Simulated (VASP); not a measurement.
A run of VASP 6.6.1 is set up as follows.

File INCAR:

```
ALGO = Normal ; EDIFF = 1E-6
ENCUT = 600 ; GGA = PE
GGA_COMPAT = False ; ISIF = 2
ISMEAR = 0 ; LASPH = True
LCHARG = False ; LREAL = False
LWAVE = False ; NBANDS = 20
NELM = 120 ; PREC = Accurate
SIGMA = 0.05
```

The input KPOINTS:

```
k-points
0
Gamma
  12 12 12
```

Contents of POSCAR:

```
Al2O3
1.0
    1.6167343789      0.9334220288      4.9696032860
   -1.6167343789      0.9334220288      4.9696032860
    0.0000000000     -1.8668440577      4.9696032860
Al O
2 3
Direct
    0.8070612800      0.8070612800      0.8070612800
    0.3067396100      0.3067396100      0.3067396100
    0.9718274100      0.9718274100      0.9718274100
    0.4178758700      0.4178758700      0.4178758700
    0.1934948100      0.1934948100      0.1934948100
```

Potentials or basis: VASP PAW PBE potentials, release 64 (Al, O).

The run is started by

```sh
$ cat potpaw_PBE.64/Al/POTCAR potpaw_PBE.64/O/POTCAR > POTCAR
$ mpirun -np 1 vasp_std > vasp.out
```

Problem. Estimate the largest force.

Solution. 3.578 eV/Å.

Problem. Predict the pressure.

Solution. 12.9 GPa.

Problem. Estimate the band gap on the k mesh.

Solution. 3.26 eV (least direct gap 3.41 eV).

Forces in eV/Å, atoms in the order of the input:
```
Al   0.000  0.000  1.213
Al   0.000  0.000 -1.042
O    0.000  0.000 -0.431
O    0.000  0.000  3.578
O    0.000  0.000 -3.318
```

Caveat: the cell stands under pressure; forces of over 1 eV/Å act on the atoms, so gaps and moduli don't describe the material at rest. A k mesh can miss the band edges.

Run time: the PBE single point behind this (5 atoms in its input) took 11 min on one MPI rank of Intel Xeon 8259CL. The host was shared with other jobs, which can slow a run.
